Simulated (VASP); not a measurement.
# MgS (F-43m) in VASP: further runs

Aim: see how the results for MgS move with the level of theory and the settings. Levels: PBE0, PBE-based screened hybrid with 25 % exact exchange, PBEsol. Tasks: relaxation of cell and atoms, single point.

Everything below comes from runs of VASP 6.6.1. Logs are shortened: lines on timing, memory, paths and dates and some standing lists are left out, and cuts for length are marked.

## (1) The cell of the first run

It takes space group F-43m (No. 216, cubic). Conventional cell: a = 5.666 Å, b = 5.666 Å, c = 5.666 Å, α = 90.00°, β = 90.00°, γ = 90.00°. S (site symmetry -43m) has 4 Mg at 2.45 Å within 3.2 Å. Mg (site symmetry -43m) has 4 S at 2.45 Å within 3.2 Å.

## (2) Relaxation of cell and atoms, PBE0

POSCAR

```
MgS
1.0
    0.0000000000      2.8331200468      2.8331200468
    2.8331200468      0.0000000000      2.8331200468
    2.8331200468      2.8331200468      0.0000000000
S Mg
1 1
Direct
    0.2500000000      0.2500000000      0.2500000000
    0.0000000000      0.0000000000      0.0000000000
```

INCAR.step1

```
PREC = Accurate
ENCUT = 600
EDIFF = 1E-5
ISMEAR = -1
SIGMA = 0.05
LREAL = False
LASPH = True
NELM = 80
ALGO = Normal
LWAVE = True
LCHARG = False
GGA = PE
NBANDS = 11
```

INCAR.step2

```
PREC = Accurate
ENCUT = 600
EDIFF = 1E-6
ISMEAR = -1
SIGMA = 0.05
LREAL = False
LASPH = True
NELM = 80
ALGO = Normal
ISIF = 3
LWAVE = False
LCHARG = False
GGA = PE
LHFCALC = True
AEXX = 0.25
PRECFOCK = Normal
IBRION = 2
NSW = 60
EDIFFG = -0.01
ISTART = 1
```

KPOINTS

```
Automatic mesh
0
Gamma
  4 4 4
```

Potentials or basis: VASP PAW PBE potentials, release 64 (S, Mg).

The run is started by

```sh
$ cat potpaw_PBE.64/S/POTCAR potpaw_PBE.64/Mg/POTCAR > POTCAR
$ cp INCAR.step1 INCAR
$ mpirun -np 1 vasp_std > vasp.out
$ cp INCAR.step2 INCAR
$ mpirun -np 1 vasp_std > vasp.out
```

OUTCAR:

```text
PREC = Accurate
   ENCUT = 600
   EDIFF = 1E-6
   ISMEAR = -1
   LREAL = False
   LASPH = True
   NELM = 80
   ISIF = 3
   GGA = PE
   LHFCALC = True
   AEXX = 0.25
   PRECFOCK = Normal
   IBRION = 2
   NSW = 60
   EDIFFG = -0.01
   ISTART = 1

 ion  position               nearest neighbor table
   1  0.250  0.250  0.250-   2 2.45   2 2.45   2 2.45   2 2.45
   2  0.000  0.000  0.000-   1 2.45   1 2.45   1 2.45   1 2.45

  LATTYP: Found a face centered cubic cell.
 ALAT       =     5.6662400936

  Lattice vectors:

 A1 = (   0.0000000000,   2.8331200468,   2.8331200468)
 A2 = (   2.8331200468,   0.0000000000,   2.8331200468)
 A3 = (   2.8331200468,   2.8331200468,   0.0000000000)

Analysis of symmetry for initial positions (statically):
=====================================================================
 Subroutine PRICEL returns:
 Original cell was already a primitive cell.

 Routine SETGRP: Setting up the symmetry group for a
 face centered cubic supercell.

 Subroutine GETGRP returns: Found 24 space group operations
 (whereof 24 operations were pure point group operations)
 out of a pool of 48 trial point group operations.

The static configuration has the point symmetry T_d .

Analysis of symmetry for dynamics (positions and initial velocities):
=====================================================================
 Subroutine PRICEL returns:
 Original cell was already a primitive cell.

 Routine SETGRP: Setting up the symmetry group for a
 face centered cubic supercell.

 Subroutine GETGRP returns: Found 24 space group operations
 (whereof 24 operations were pure point group operations)
 out of a pool of 48 trial point group operations.

The dynamic configuration has the point symmetry T_d .

 Subroutine INISYM returns: Found 24 space group operations
 (whereof 24 operations are pure point group operations),
 and found     1 'primitive' translations

----------------------------------------------------------------------------------------

                                     Primitive cell

  volume of cell :      45.4805

  direct lattice vectors                    reciprocal lattice vectors
     0.000000000  2.833120047  2.833120047    -0.176483874  0.176483874  0.176483874
     2.833120047  0.000000000  2.833120047     0.176483874 -0.176483874  0.176483874
     2.833120047  2.833120047  0.000000000     0.176483874  0.176483874 -0.176483874

  length of vectors
     4.006636794  4.006636794  4.006636794     0.305679036  0.305679036  0.305679036

  position of ions in fractional coordinates (direct lattice)
     0.250000000  0.250000000  0.250000000
     0.000000000  0.000000000  0.000000000

  ion indices of the primitive-cell ions
   primitive index   ion index
                 1           1
                 2           2

----------------------------------------------------------------------------------------

 KPOINTS: Automatic mesh

Automatic generation of k-mesh.
 Grid dimensions read from file:
 generate k-points for:    4    4    4

 Generating k-lattice:

  Cartesian coordinates                     Fractional coordinates (reciprocal lattice)
    -0.044120968  0.044120968  0.044120968     0.250000000  0.000000000  0.000000000
     0.044120968 -0.044120968  0.044120968     0.000000000  0.250000000  0.000000000
     0.044120968  0.044120968 -0.044120968     0.000000000  0.000000000  0.250000000

  Length of vectors
     0.076419759  0.076419759  0.076419759

  Shift w.r.t. Gamma in fractional coordinates (k-lattice)
     0.000000000  0.000000000  0.000000000

 Subroutine IBZKPT returns following result:
 ===========================================

 Found      8 irreducible k-points:

 Following reciprocal coordinates:
            Coordinates               Weight
  0.000000  0.000000  0.000000      1.000000
  0.250000  0.000000  0.000000      8.000000
  0.500000  0.000000  0.000000      4.000000
  0.250000  0.250000  0.000000      6.000000
  0.500000  0.250000  0.000000     24.000000
 -0.250000  0.250000  0.000000     12.000000
  0.500000  0.500000  0.000000      3.000000
 -0.250000  0.500000  0.250000      6.000000
   k-points           NKPTS =      8   k-points in BZ     NKDIM =     64   number of bands    NBANDS=      8
   number of dos      NEDOS =    301   number of ions     NIONS =      2
   total plane-waves  NPLWV =  32768
   dimension x,y,z NGX =    32 NGY =   32 NGZ =   32
   dimension x,y,z NGXF=    64 NGYF=   64 NGZF=   64
   ions per type =               1   1
   NGX,Y,Z   is equivalent  to a cutoff of  13.28, 13.28, 13.28 a.u.
   NGXF,Y,Z  is equivalent  to a cutoff of  26.56, 26.56, 26.56 a.u.
 SYSTEM =  unknown system
   PREC   = accura    normal or accurate (medium, high low for compatibility)
   ISTART =      1    job   : 0-new  1-cont  2-samecut
   ICHARG =      0    charge: 1-file 2-atom 10-const
   ISPIN  =      1    spin polarized calculation?
   LNONCOLLINEAR =      F non collinear calculations
   LSORBIT =      F    spin-orbit coupling
   LASPH  =      T    aspherical Exc in radial PAW
   ENCUT  =  600.0 eV  44.10 Ry    6.64 a.u.   8.00  8.00  8.00*2*pi/ulx,y,z
   NELM   =     80;   NELMIN=  2; NELMDL=  0     # of ELM steps
   EDIFF  = 0.1E-05   stopping-criterion for ELM
   LREAL  =      F    real-space projection
   EDIFFG = -.1E-01   stopping-criterion for IOM
   NSW    =     60    number of steps for IOM
   IBRION =      2    ionic relax: 0-MD 1-quasi-New 2-CG
   NFREE  =      1    steps in history (QN), initial steepest desc. (CG)
   ISIF   =      3    stress and relaxation
   ISYM   =      3    0-nonsym 1-usesym 2-fastsym
   POTIM  = 0.5000    time-step for ionic-motion
   TEBEG  =    0.0;   TEEND  =   0.0 temperature during run
   PSTRESS=    0.0 pullay stress
   NELECT =       8.0000    total number of electrons
   NUPDOWN=      -1.0000    fix difference up-down
   EMIN   =  10.00;   EMAX   =-10.00  energy-range for DOS
   EFERMI =   0.00;   METHOD = LEGACY
   ISMEAR =    -1;   SIGMA  =   0.05  broadening in eV -4-tet -1-fermi 0-gaus
   EFERMI_NEDOS =   21; number of points for ismear=-14 and -15
   IALGO  =     38    algorithm
   IMIX   =      1    mixing-type and parameters
     AMIX     =   0.40;   BMIX     =  1.00
     AMIX_MAG =   1.60;   BMIX_MAG =  1.00
  volume/ion in A,a.u.               =      22.74       153.46
  Fermi-wavevector in a.u.,A,eV,Ry     =   0.917269  1.733386 11.447692  0.841382
  Thomas-Fermi vector in A             =   2.042218
   LORBIT       =      0    0 simple, 1 ext, 2 COOP (PROOUT), +10 PAW based schemes
   GGA     = PE    functional components
   LHFCALC =     T    Hartree Fock is set to
   PRECFOCK=normal    Normal, Fast or Accurate (Low or Medium for compatibility)
   ENCUT4O =  -1.0   cutoff for four orbital integrals eV
   NKREDX  =     1    reduce k-point grid by
   NKREDY  =     1    reduce k-point grid by
   NKREDZ  =     1    reduce k-point grid by
   AEXX    =    0.2500 exact exchange contribution
   HFSCREEN=    0.0000 screening length (either q_TF or 0.3 A-1)
   HFSCREENC=   0.0000 screening length for correlation (either q_TF or 0.3 A-1)
   ENCUTFOCK=  -1.0 apply spherical cutoff to Coloumb kernel
   IVDW    =     0    specifies the selected vdW correction
   LEPSILON=     F    determine dielectric tensor
   LRPA    =     F    only Hartree local field effects (RPA)
 conjugate gradient relaxation of ions
 non-spin polarized calculation
  energy-cutoff  :      600.00
  volume of cell :       45.48
 maximum number of plane-waves:      1540
  NGX = 28; NGY = 28; NGZ = 28

--------------------------------------- Ionic step        1  -------------------------------------------

 number of electron       8.0000000 magnetization

 Free energy of the ion-electron system (eV)
  ---------------------------------------------------
  ext. energy  EPLUGINS =         0.00000000
  ---------------------------------------------------
  free energy    TOTEN  =       -10.40861120 eV

  energy without entropy =      -10.40861120  energy(sigma->0) =      -10.40861120

------------------------ aborting loop because EDIFF is reached ----------------------------------------

  FORCE on cell =-STRESS in cart. coord.  units (eV):
  Direction    XX          YY          ZZ          XY          YZ          ZX
  --------------------------------------------------------------------------------------
  -------------------------------------------------------------------------------------
  Total       -0.0878603     -0.0878603     -0.0878603      0.0000000      0.0000000     -0.0000000
  in kB       -3.0951262     -3.0951262     -3.0951262      0.0000000      0.0000000     -0.0000000
  external PRESSURE =      -3.0951262 kB  Pullay stress =       0.0000000 kB

 VOLUME and BASIS-vectors are now :
 -----------------------------------------------------------------------------
  energy-cutoff  :      600.00
  volume of cell :       45.48
      direct lattice vectors                 reciprocal lattice vectors
     0.000000000  2.833120047  2.833120047    -0.176483874  0.176483874  0.176483874
     2.833120047  0.000000000  2.833120047     0.176483874 -0.176483874  0.176483874
     2.833120047  2.833120047  0.000000000     0.176483874  0.176483874 -0.176483874
[... 37 lines left out ...]
 POSITION                                       TOTAL-FORCE (eV/Angst)
 -----------------------------------------------------------------------------------
      1.41356      1.41356      1.41356        -0.000000      0.000000      0.000000
      5.65423      5.65423      5.65423         0.000000     -0.000000     -0.000000
 -----------------------------------------------------------------------------------
    total drift:                                0.000000     -0.000001     -0.000000

  FREE ENERGIE OF THE ION-ELECTRON SYSTEM (eV)
  ---------------------------------------------------
  free  energy   TOTEN  =       -10.4088229399 eV

  energy  without entropy=      -10.4088229398  energy(sigma->0) =      -10.40882294

--------------------------------------- Ionic step        3  -------------------------------------------

 number of electron       8.0000000 magnetization

 Free energy of the ion-electron system (eV)
  ---------------------------------------------------
  ext. energy  EPLUGINS =         0.00000000
  ---------------------------------------------------
  free energy    TOTEN  =       -10.40883685 eV

  energy without entropy =      -10.40883685  energy(sigma->0) =      -10.40883685

 E-fermi :   0.9978     XC(G=0):  -6.6482

 val. band max:       -0.0480433858   @ k =   0.0000   0.0000   0.0000
 cond. band min:       5.2135005723   @ k =   0.0000   0.0000   0.0000
 fundamental gap:      5.2615439581
 Fermi energy:         0.9977774141

 k-point     1 :       0.0000    0.0000    0.0000
  band No.  band energies     occupation
      1     -12.5127      2.00000
      2      -0.0480      2.00000
      3      -0.0480      2.00000
      4      -0.0480      2.00000
      5       5.2135      0.00000
      6       9.9226      0.00000
      7       9.9226      0.00000
      8       9.9226      0.00000

 k-point     2 :       0.2500    0.0000    0.0000
  band No.  band energies     occupation
      1     -12.1642      2.00000
      2      -2.0464      2.00000
      3      -0.2387      2.00000
      4      -0.2387      2.00000
      5       6.7942      0.00000
      6       9.7551      0.00000
      7      10.1363      0.00000
      8      10.1363      0.00000
[... 86 lines left out ...]
 POSITION                                       TOTAL-FORCE (eV/Angst)
 -----------------------------------------------------------------------------------
      1.41418      1.41418      1.41418         0.000000      0.000000      0.000000
      0.00000      0.00000      0.00000        -0.000000     -0.000000     -0.000000
 -----------------------------------------------------------------------------------
    total drift:                                0.000001      0.000001      0.000001

  FREE ENERGIE OF THE ION-ELECTRON SYSTEM (eV)
  ---------------------------------------------------
  free  energy   TOTEN  =       -10.4088368454 eV

  energy  without entropy=      -10.4088368453  energy(sigma->0) =      -10.40883685

 reached required accuracy - stopping structural energy minimisation
```

Run time: 3.2 min. Hardware: 1 thread of Intel Xeon Platinum 8559C (Emerald Rapids), shared host; peak memory 0.2 GiB.

What came out:

```yaml
Free_energy: -10.4088 eV
Relaxed_volume: 22.63 Å³/atom
Relaxed_cell: a = 4.000 Å, b = 4.000 Å, c = 4.000 Å, α = 60.00°, β = 60.00°, γ = 60.00°
Space_group_after_relaxing_to_0.1_Å: F-43m (No. 216)
Energy_gained_by_relaxing: 0.1 meV/atom
Ionic_steps: 3
Pressure_after_relaxing: 0.0 GPa
Band_gap_on_the_k_mesh: 5.26 eV
```

Step by step:
| step | energy change (eV) | largest force (eV/Å) | pressure (GPa) | volume (Å³) |
| --- | --- | --- | --- | --- |
| 1 | 0.0000 | 0.0000 | -0.31 | 45.48 |
| 2 | -0.0002 | 0.0000 | 0.09 | 45.19 |
| 3 | -0.0002 | 0.0000 | 0.00 | 45.25 |

Final structure:
```
S Mg
1.0
     0.00000    2.82835    2.82835
     2.82835    0.00000    2.82835
     2.82835    2.82835    0.00000
S Mg
1 1
Cartesian
  1.4142 1.4142 1.4142
  0.0000 0.0000 0.0000
```

Caveat: the k points lie up to 0.48 Å⁻¹ apart in the final cell; the PAW data sets were made with another functional, which shifts forces and pressure a little. A k mesh can miss the band edges.

## (3) Relaxation of cell and atoms, PBE-based screened hybrid with 25 % exact exchange

POSCAR is that of step 2.

INCAR.step1

```
SYSTEM = MgS
PREC = Accurate ; ENCUT = 600
EDIFF = 1E-5 ; ISMEAR = -1
SIGMA = 0.05 ; LREAL = .False.
LASPH = .True. ; NELM = 100
ALGO = Normal ; LWAVE = .True.
LCHARG = .False. ; GGA = PE
NBANDS = 11
```

INCAR.step2

```
SYSTEM = MgS
PREC = Accurate ; ENCUT = 600
EDIFF = 1E-7 ; ISMEAR = -1
SIGMA = 0.05 ; LREAL = .False.
LASPH = .True. ; NELM = 100
ALGO = Normal ; ISIF = 3
LWAVE = .False. ; LCHARG = .False.
GGA = PE ; LHFCALC = .True.
AEXX = 0.25 ; HFSCREEN = 0.3
PRECFOCK = Normal ; IBRION = 2
NSW = 60 ; EDIFFG = -0.01
ISTART = 1
```

KPOINTS

```
regular mesh
0
Gamma
  4 4 4
  0 0 0
```

Potentials or basis: VASP PAW PBE potentials, release 64 (S, Mg).

The run is started by

```sh
$ cat potpaw_PBE.64/S/POTCAR potpaw_PBE.64/Mg/POTCAR > POTCAR
$ cp INCAR.step1 INCAR
$ mpirun -np 1 vasp_std > vasp.out
$ cp INCAR.step2 INCAR
$ mpirun -np 1 vasp_std > vasp.out
```

It took 3 min on 1 thread of Intel Xeon Platinum 8559C (Emerald Rapids), shared host; peak memory 0.29 GiB.

The run converged. Its results:

* Free energy: -9.6194 eV
* Relaxed volume: 22.70 Å³/atom
* Relaxed cell: a = 4.004 Å, b = 4.004 Å, c = 4.004 Å, α = 60.00°, β = 60.00°, γ = 60.00°
* Space group after relaxing (to 0.1 Å): F-43m (No. 216)
* Energy gained by relaxing: 0.0 meV/atom
* Ionic steps: 2
* Pressure after relaxing: 0.0 GPa
* Band gap on the k mesh: 4.30 eV

Final structure:
```
CELL_PARAMETERS angstrom
0.00000 2.83158 2.83158
2.83158 0.00000 2.83158
2.83158 2.83158 0.00000
ATOMIC_POSITIONS crystal
S 0.25000 0.25000 0.25000
Mg 0.00000 0.00000 0.00000
```

Levels at points of the mesh, in eV from the valence-band top:
```csv
k point,band 1,band 2,band 3,band 4,band 5,band 6,band 7,band 8
"(0.00, 0.00, 0.00)",-12.35,0.00,0.00,0.00,4.30,8.93,8.93,8.93
"(0.50, 0.00, 0.00)",-11.60,-3.34,-0.35,-0.35,5.99,8.58,8.58,9.60
"(0.50, 0.50, 0.00)",-11.36,-3.00,-1.11,-1.11,4.65,6.51,12.36,13.48
```

Caveat: the k points lie up to 0.48 Å⁻¹ apart in the final cell; the PAW data sets were made with another functional, which shifts forces and pressure a little.

## (4) Single point, PBEsol

INCAR

```
PREC = Accurate
ENCUT = 600
EDIFF = 1E-6
ISMEAR = 0
SIGMA = 0.01
LREAL = F
LASPH = T
NELM = 120
ALGO = Normal
ISIF = 2
LWAVE = F
LCHARG = F
GGA = PS
NBANDS = 11
GGA_COMPAT = F
```

KPOINTS

```
Automatic mesh
0
Gamma
  6 6 6
```

POSCAR is that of step 3.

The run is started by

```sh
$ cat potpaw_PBE.64/S/POTCAR potpaw_PBE.64/Mg/POTCAR > POTCAR
$ mpirun -np 1 vasp_std > vasp.out
```

It took 7.7 s on 1 thread of Intel Xeon (Emerald Rapids), shared host; peak memory 0.17 GiB.

The run converged. Its results:

```
Free energy            : -8.9169 eV
Pressure               : -0.5 GPa
Band gap on the k mesh : 3.28 eV
```

Levels at points of the mesh, in eV from the valence-band top:
```csv
k point,band 2,band 3,band 4,band 5,band 6,band 7
"(0.00, 0.00, 0.00)",0.00,0.00,0.00,3.28,7.87,7.87
"(0.50, 0.00, 0.00)",-3.18,-0.33,-0.33,4.99,7.54,7.54
"(0.50, 0.50, 0.00)",-2.85,-1.05,-1.05,3.71,5.54,11.01
```

Caveat: the PAW data sets were made with another functional, which shifts forces and pressure a little. A k mesh can miss the band edges.

## (5) Overview

```csv
task,level,cell,k mesh,smearing,grid for exact exchange (PRECFOCK),share of exact exchange,screening parameter,gap on the mesh (eV),pressure (GPa),relaxed volume (Å³/atom)
relaxation of cell and atoms,PBE0,relaxed,4 × 4 × 4,fermi-dirac 0.05 eV,Normal,0.25,-,5.26,0.0,22.63
relaxation of cell and atoms,PBE-based screened hybrid with 25 % exact exchange,relaxed,4 × 4 × 4,fermi-dirac 0.05 eV,Normal,0.25,0.3 1/Å,4.30,0.0,22.70
single point,PBEsol,as given,6 × 6 × 6,gaussian 0.01 eV,-,-,-,3.28,-0.5,-
```

Alike in all rows: potentials or basis VASP PAW PBE potentials, release 64 (S, Mg); no spin polarisation; cutoff (eV) 600.

Caveats: some runs use coarse meshes; the PAW data sets were made with another functional, which shifts forces and pressure a little.

Absolute energies hang on the potentials; compare differences alone.
